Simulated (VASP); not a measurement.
Wanted: the native input for a VASP 6.6.1 run.

* Task: relaxation of the atoms
* Functional: PBE
* Potentials or basis: VASP PAW PBE potentials, release 64 (Ga_d, As)
* Cutoff: 450 eV
* k mesh: 4 × 4 × 4
* Occupations: fermi-dirac, width 0.02 eV
* Spin: no spin polarisation
* Dipole correction: no
* Further INCAR settings: ALGO = Normal; EDIFF = 1e-07; IBRION = 2; EDIFFG = -0.01; NSW = 50

The structure of GaAs lies in POSCAR:

```
GaAs
1.0
    0.0000000000      2.8250000000      2.8250000000
    2.8250000000      0.0000000000      2.8250000000
    2.8250000000      2.8250000000      0.0000000000
Ga As
1 1
Direct
    0.0000000000      0.0000000000      0.0000000000
    0.2700000000      0.2400000000      0.2650000000
```

The input as run:

INCAR

```
ALGO = Normal
EDIFF = 1E-7
EDIFFG = -0.01
ENCUT = 450
GGA = PE
GGA_COMPAT = False
IBRION = 2
ISIF = 2
ISMEAR = -1
LASPH = True
LCHARG = False
LREAL = False
LWAVE = False
NELM = 120
NELMIN = 4
NSW = 50
PREC = Accurate
SIGMA = 0.02
```

KPOINTS

```
k-points
0
Gamma
  4 4 4
```

Potentials or basis: VASP PAW PBE potentials, release 64 (Ga_d, As).

Launch:

```sh
$ cat potpaw_PBE.64/Ga_d/POTCAR potpaw_PBE.64/As/POTCAR > POTCAR
$ mpirun -np 1 vasp_std > vasp.out
```

It gave:

* Energy gained by relaxing: 25.7 meV/atom
* Ionic steps: 4
* Pressure after relaxing: 3.8 GPa
* Largest force after relaxing: 0.006 eV/Å
* Band gap on the k mesh: 0.52 eV, direct

Caveat: the k points lie up to 0.48 Å⁻¹ apart.

It took 21 s on 1 thread of Intel(R) Xeon(R) 6975P-C (Granite Rapids) (shared host), peak memory 0.16 GiB.
